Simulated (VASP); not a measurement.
# HfTi4S8 in VASP: a series of runs

The runs below take HfTi4S8 through single point, with PBE.

Everything below comes from runs of VASP 6.6.1. Logs are shortened: lines on timing, memory, paths and dates and some standing lists are left out, and cuts for length are marked.

### 1 The cell of the first run

The cell holds a slab with vacuum, 13 atoms: a = 6.820 Å, b = 6.820 Å, c = 14.900 Å, α = 90.00°, β = 90.00°, γ = 120.00°.

### 2 Single point, PBE

INCAR

```
SYSTEM = HfTi4S8
ALGO = Normal
EDIFF = 1E-6
ENCUT = 400
GGA = PE
GGA_COMPAT = .FALSE.
ISIF = 2
ISMEAR = 0
LASPH = .TRUE.
LCHARG = .FALSE.
LREAL = .FALSE.
LWAVE = .FALSE.
NBANDS = 65
NELM = 120
NELMDL = -8
PREC = Accurate
SIGMA = 0.15
```

KPOINTS

```
k-points
0
G
  4 4 1
  0 0 0
```

POSCAR

```
HfTi4S8
1.0
    6.8200000000      0.0000000000      0.0000000000
   -3.4100000000      5.9062930000      0.0000000000
    0.0000000000      0.0000000000     14.9000000000
Ti S Hf
4 8 1
Direct
    0.0097181936     -0.0031386861      0.1682746309
    0.0084564811      0.4925270385      0.1639783221
    0.5027239974     -0.0012921811      0.1683406711
    0.5045708905      0.4917505786      0.1682254362
    0.3393741280      0.1623256753      0.2691353691
    0.1758169338      0.3253975040      0.0716176510
    0.3200342567      0.6515570765      0.2702533557
    0.1742972599      0.8303959861      0.0724931544
    0.8493008207      0.1801925506      0.2704840940
    0.6707894384      0.3269143607      0.0724353691
    0.8525942543      0.6489319104      0.2692312081
    0.6726170439      0.8287968443      0.0759799329
    0.6752953706      0.8242071634      0.3367319463
```

Potentials or basis: VASP PAW PBE potentials, release 64 (Ti_sv, S, Hf_pv).

On the command line:

```sh
$ cat potpaw_PBE.64/Ti_sv/POTCAR potpaw_PBE.64/S/POTCAR potpaw_PBE.64/Hf_pv/POTCAR > POTCAR
$ mpirun -np 1 vasp_std > vasp.out
```

OUTCAR:

```text
SYSTEM = HfTi4S8
   EDIFF = 1E-6
   ENCUT = 400
   GGA = PE
   ISIF = 2
   ISMEAR = 0
   LASPH = .TRUE.
   LREAL = .FALSE.
   NELM = 120
   NELMDL = -8
   PREC = Accurate

 ion  position               nearest neighbor table
   1  0.010  0.997  0.168-   6 2.42  12 2.42   8 2.42   5 2.46   9 2.54  11 2.55  13 3.19
   2  0.008  0.493  0.164-   6 2.41  10 2.42   8 2.42  11 2.42   7 2.43   9 2.43
   3  0.503  0.999  0.168-  10 2.41   8 2.41  12 2.43   5 2.45   9 2.55   7 2.55  13 3.24
   4  0.505  0.492  0.168-   6 2.42  12 2.42  10 2.42   5 2.46   7 2.54  11 2.55  13 3.19
   5  0.339  0.162  0.269-   3 2.45   4 2.46   1 2.46
   6  0.176  0.325  0.072-   2 2.41   1 2.42   4 2.42
   7  0.320  0.652  0.270-  13 2.32   2 2.43   4 2.54   3 2.55
   8  0.174  0.830  0.072-   3 2.41   2 2.42   1 2.42
   9  0.849  0.180  0.270-  13 2.32   2 2.43   1 2.54   3 2.55
  10  0.671  0.327  0.072-   3 2.41   2 2.42   4 2.42
  11  0.853  0.649  0.269-  13 2.31   2 2.42   1 2.55   4 2.55
  12  0.673  0.829  0.076-   4 2.42   1 2.42   3 2.43
  13  0.675  0.824  0.337-  11 2.31   7 2.32   9 2.32   4 3.19   1 3.19   3 3.24

  LATTYP: Found a hexagonal cell.
 ALAT       =     6.8200000000
 C/A-ratio  =     2.1847507331

  Lattice vectors:

 A1 = (   6.8200000000,   0.0000000000,   0.0000000000)
 A2 = (  -3.4100000000,   5.9062930000,   0.0000000000)
 A3 = (   0.0000000000,   0.0000000000,  14.9000000000)

Analysis of symmetry for initial positions (statically):
=====================================================================
 Subroutine PRICEL returns:
 Original cell was already a primitive cell.

 Routine SETGRP: Setting up the symmetry group for a
 hexagonal supercell.

 Subroutine GETGRP returns: Found  1 space group operations
 (whereof  1 operations were pure point group operations)
 out of a pool of 24 trial point group operations.

The static configuration has the point symmetry C_1 .

Analysis of symmetry for dynamics (positions and initial velocities):
=====================================================================
 Subroutine PRICEL returns:
 Original cell was already a primitive cell.

 Routine SETGRP: Setting up the symmetry group for a
 hexagonal supercell.

 Subroutine GETGRP returns: Found  1 space group operations
 (whereof  1 operations were pure point group operations)
 out of a pool of 24 trial point group operations.

The dynamic configuration has the point symmetry C_1 .

 Subroutine INISYM returns: Found  1 space group operations
 (whereof  1 operations are pure point group operations),
 and found     1 'primitive' translations

----------------------------------------------------------------------------------------

                                     Primitive cell

  volume of cell :     600.1857

  direct lattice vectors                    reciprocal lattice vectors
     6.820000000  0.000000000  0.000000000     0.146627566  0.084655468  0.000000000
    -3.410000000  5.906293000  0.000000000     0.000000000  0.169310937  0.000000000
     0.000000000  0.000000000 14.900000000     0.000000000  0.000000000  0.067114094

  length of vectors
     6.820000000  6.819999780 14.900000000     0.169310931  0.169310937  0.067114094

  position of ions in fractional coordinates (direct lattice)
     0.009718194  0.996861314  0.168274631
     0.008456481  0.492527039  0.163978322
     0.502723997  0.998707819  0.168340671
     0.504570890  0.491750579  0.168225436
     0.339374128  0.162325675  0.269135369
     0.175816934  0.325397504  0.071617651
     0.320034257  0.651557076  0.270253356
     0.174297260  0.830395986  0.072493154
     0.849300821  0.180192551  0.270484094
     0.670789438  0.326914361  0.072435369
     0.852594254  0.648931910  0.269231208
     0.672617044  0.828796844  0.075979933
     0.675295371  0.824207163  0.336731946

  ion indices of the primitive-cell ions
   primitive index   ion index
                 1           1
                 2           2
                 3           3
                 4           4
                 5           5
                 6           6
                 7           7
                 8           8
                 9           9
                10          10
                11          11
                12          12
                13          13

----------------------------------------------------------------------------------------

 KPOINTS: k-points

Automatic generation of k-mesh.
 Grid dimensions read from file:
 generate k-points for:    4    4    1

 Generating k-lattice:

  Cartesian coordinates                     Fractional coordinates (reciprocal lattice)
     0.036656891  0.021163867  0.000000000     0.250000000  0.000000000  0.000000000
     0.000000000  0.042327734  0.000000000     0.000000000  0.250000000  0.000000000
     0.000000000  0.000000000  0.067114094     0.000000000  0.000000000  1.000000000

  Length of vectors
     0.042327733  0.042327734  0.067114094

  Shift w.r.t. Gamma in fractional coordinates (k-lattice)
     0.000000000  0.000000000  0.000000000

 Subroutine IBZKPT returns following result:
 ===========================================

 Found     10 irreducible k-points:

 Following reciprocal coordinates:
            Coordinates               Weight
  0.000000  0.000000  0.000000      1.000000
  0.250000 -0.000000  0.000000      2.000000
  0.000000  0.250000  0.000000      2.000000
 -0.250000  0.250000  0.000000      2.000000
  0.500000 -0.000000  0.000000      1.000000
  0.000000  0.500000  0.000000      1.000000
  0.500000  0.500000  0.000000      1.000000
  0.250000  0.250000  0.000000      2.000000
 -0.250000  0.500000  0.000000      2.000000
  0.500000  0.250000  0.000000      2.000000
   k-points           NKPTS =     10   k-points in BZ     NKDIM =     10   number of bands    NBANDS=     65
   number of dos      NEDOS =    301   number of ions     NIONS =     13
   total plane-waves  NPLWV = 225792
   dimension x,y,z NGX =    48 NGY =   48 NGZ =   98
   dimension x,y,z NGXF=    96 NGYF=   96 NGZF=  196
   ions per type =               4   8   1
   NGX,Y,Z   is equivalent  to a cutoff of  11.70, 11.70, 10.93 a.u.
   NGXF,Y,Z  is equivalent  to a cutoff of  23.40, 23.40, 21.87 a.u.
 SYSTEM =  HfTi4S8
   PREC   = accura    normal or accurate (medium, high low for compatibility)
   ISTART =      0    job   : 0-new  1-cont  2-samecut
   ICHARG =      2    charge: 1-file 2-atom 10-const
   ISPIN  =      1    spin polarized calculation?
   LNONCOLLINEAR =      F non collinear calculations
   LSORBIT =      F    spin-orbit coupling
   LASPH  =      T    aspherical Exc in radial PAW
   ENCUT  =  400.0 eV  29.40 Ry    5.42 a.u.  11.12 11.12 24.30*2*pi/ulx,y,z
   NELM   =    120;   NELMIN=  2; NELMDL= -8     # of ELM steps
   EDIFF  = 0.1E-05   stopping-criterion for ELM
   LREAL  =      F    real-space projection
   EDIFFG = 0.1E-04   stopping-criterion for IOM
   NSW    =      0    number of steps for IOM
   IBRION =     -1    ionic relax: 0-MD 1-quasi-New 2-CG
   NFREE  =      0    steps in history (QN), initial steepest desc. (CG)
   ISIF   =      2    stress and relaxation
   ISYM   =      2    0-nonsym 1-usesym 2-fastsym
   POTIM  = 0.5000    time-step for ionic-motion
   TEBEG  =    0.0;   TEEND  =   0.0 temperature during run
   PSTRESS=    0.0 pullay stress
   NELECT =     106.0000    total number of electrons
   NUPDOWN=      -1.0000    fix difference up-down
   EMIN   =  10.00;   EMAX   =-10.00  energy-range for DOS
   EFERMI =   0.00;   METHOD = LEGACY
   ISMEAR =     0;   SIGMA  =   0.15  broadening in eV -4-tet -1-fermi 0-gaus
   EFERMI_NEDOS =   21; number of points for ismear=-14 and -15
   IALGO  =     38    algorithm
   IMIX   =      4    mixing-type and parameters
     AMIX     =   0.40;   BMIX     =  1.00
     AMIX_MAG =   1.60;   BMIX_MAG =  1.00
  volume/ion in A,a.u.               =      46.17       311.56
  Fermi-wavevector in a.u.,A,eV,Ry     =   0.918505  1.735723 11.478577  0.843652
  Thomas-Fermi vector in A             =   2.043594
   LORBIT       =      0    0 simple, 1 ext, 2 COOP (PROOUT), +10 PAW based schemes
   GGA     = PE    functional components
   LHFCALC =     F    Hartree Fock is set to
   AEXX    =    0.0000 exact exchange contribution
   IVDW    =     0    specifies the selected vdW correction
   LEPSILON=     F    determine dielectric tensor
   LRPA    =     F    only Hartree local field effects (RPA)
 non-spin polarized calculation
 Gauss-broadening in eV      SIGMA  =   0.15
  energy-cutoff  :      400.00
  volume of cell :      600.19
 maximum number of plane-waves:     10919
 NGX is ok and might be reduce to    48
   NGX = 23   NGY = 23   NGZ = 49

 number of electron     105.9999992 magnetization

 Free energy of the ion-electron system (eV)
  ---------------------------------------------------
  ext. energy  EPLUGINS =         0.00000000
  ---------------------------------------------------
  free energy    TOTEN  =       -89.45506658 eV

  energy without entropy =      -89.36305528  energy(sigma->0) =      -89.40906093

 E-fermi :   0.2218     XC(G=0):  -4.9929

 val. band max:        0.2192843702   @ k =   0.5000   0.2500   0.0000
 cond. band min:       0.2903153468   @ k =   0.0000   0.5000   0.0000
 fundamental gap:      0.0710309766
 Fermi energy:         0.2217505289

 k-point     1 :       0.0000    0.0000    0.0000
  band No.  band energies     occupation
      1     -57.4953      2.00000
      2     -57.4679      2.00000
      3     -57.4610      2.00000
      4     -57.2600      2.00000
      5     -33.8739      2.00000
      6     -33.7961      2.00000
[... 57 lines left out ...]
     64       1.9698      0.00000
     65       2.0103      0.00000

 k-point     2 :       0.2500   -0.0000    0.0000
  band No.  band energies     occupation
      1     -57.4950      2.00000
      2     -57.4674      2.00000
      3     -57.4616      2.00000
      4     -57.2601      2.00000
      5     -33.8624      2.00000
      6     -33.7965      2.00000
[... 57 lines left out ...]
     64       1.9086      0.00000
     65       2.0101      0.00000

 k-point     3 :       0.0000    0.2500    0.0000
  band No.  band energies     occupation
      1     -57.4951      2.00000
      2     -57.4673      2.00000
      3     -57.4617      2.00000
      4     -57.2601      2.00000
      5     -33.8626      2.00000
      6     -33.7949      2.00000
[... 465 lines left out ...]
     64       1.8413      0.00000
     65       1.9790      0.00000

 k-point    10 :       0.5000    0.2500    0.0000
  band No.  band energies     occupation
      1     -57.4947      2.00000
      2     -57.4677      2.00000
      3     -57.4617      2.00000
      4     -57.2602      2.00000
      5     -33.8421      2.00000
      6     -33.8131      2.00000
[... 57 lines left out ...]
     64       1.8423      0.00000
     65       1.9759      0.00000

------------------------ aborting loop because EDIFF is reached ----------------------------------------

  FORCE on cell =-STRESS in cart. coord.  units (eV):
  Direction    XX          YY          ZZ          XY          YZ          ZX
  --------------------------------------------------------------------------------------
  -------------------------------------------------------------------------------------
  Total        3.0472483      2.7319212     -0.6395759     -0.1829689      0.1546698     -0.1672960
  in kB        8.1345362      7.2927801     -1.7073283     -0.4884299      0.4128863     -0.4465916
  external PRESSURE =       4.5733293 kB  Pullay stress =       0.0000000 kB

 VOLUME and BASIS-vectors are now :
 -----------------------------------------------------------------------------
  energy-cutoff  :      400.00
  volume of cell :      600.19
      direct lattice vectors                 reciprocal lattice vectors
     6.820000000  0.000000000  0.000000000     0.146627566  0.084655468  0.000000000
    -3.410000000  5.906293000  0.000000000     0.000000000  0.169310937  0.000000000
     0.000000000  0.000000000 14.900000000     0.000000000  0.000000000  0.067114094

 POSITION                                       TOTAL-FORCE (eV/Angst)
 -----------------------------------------------------------------------------------
     -3.33302      5.88776      2.50729         0.032541      0.000284      0.003965
     -1.62184      2.90901      2.44328        -0.044520      0.018840     -0.005431
      0.02298      5.89866      2.50828         0.035541     -0.023229      0.008464
      1.76430      2.90442      2.50656         0.013620     -0.025530      0.005498
      1.76100      0.95874      4.01012         0.026147     -0.022149      0.004582
      0.08947      1.92189      1.06710        -0.019671      0.009742      0.009868
     -0.03918      3.84829      4.02677         0.014643     -0.000030      0.043070
     -1.64294      4.90456      1.08015         0.012383     -0.001014     -0.020714
      5.17777      1.06427      4.03021         0.001739     -0.007563      0.038299
      3.46001      1.93085      1.07929         0.005488     -0.012805     -0.019807
      3.60183      3.83278      4.01155        -0.026962      0.008515      0.057971
      1.76105      4.89512      1.13210         0.017743     -0.011396     -0.002659
      1.79497      4.86801      5.01731        -0.068693      0.066337     -0.123107
 -----------------------------------------------------------------------------------
    total drift:                                0.001268     -0.000195      0.000669

  FREE ENERGIE OF THE ION-ELECTRON SYSTEM (eV)
  ---------------------------------------------------
  free  energy   TOTEN  =       -89.4550665799 eV

  energy  without entropy=      -89.3630552797  energy(sigma->0) =      -89.40906093
```

Wall time 18 min (1 thread of Oxide Virtual Turin-like, shared host); peak memory 0.58 GiB.

What came out:

| Item | Value |
| --- | --- |
| Free energy | -89.4551 eV |
| Largest force | 0.156 eV/Å |
| Band gap on the k mesh | zero (bands 53 and 54 overlap by 0.60 eV) |

Forces on the atoms (eV/Å):
```
Ti   0.033  0.000  0.004
Ti  -0.045  0.019 -0.005
Ti   0.036 -0.023  0.008
Ti   0.014 -0.026  0.005
S    0.026 -0.022  0.005
S   -0.020  0.010  0.010
S    0.015  0.000  0.043
S    0.012 -0.001 -0.021
S    0.002 -0.008  0.038
S    0.005 -0.013 -0.020
S   -0.027  0.009  0.058
S    0.018 -0.011 -0.003
Hf  -0.069  0.066 -0.123
```

Levels at points of the mesh, in eV from the Fermi level:
| k point | band 51 | band 52 | band 53 | band 54 | band 55 | band 56 |
| --- | --- | --- | --- | --- | --- | --- |
| (0.00, 0.00, 0.00) | -1.05 | -0.59 | -0.53 | -0.52 | 0.23 | 0.24 |
| (0.50, 0.00, 0.00) | -1.66 | -0.34 | 0.07 | 0.40 | 0.44 | 0.49 |
| (0.00, 0.50, 0.00) | -1.66 | -0.34 | 0.07 | 0.40 | 0.44 | 0.49 |
| (0.50, 0.50, 0.00) | -1.66 | -0.31 | 0.08 | 0.39 | 0.41 | 0.50 |

Caveat: there is no dipole correction, which matters where the two faces differ; spin-orbit coupling is left out, which moves the levels of the heavy elements.

(Part 1 of 2 ends here.)

The gap in the log of VASP goes by the Fermi energy; the results here count the filled bands.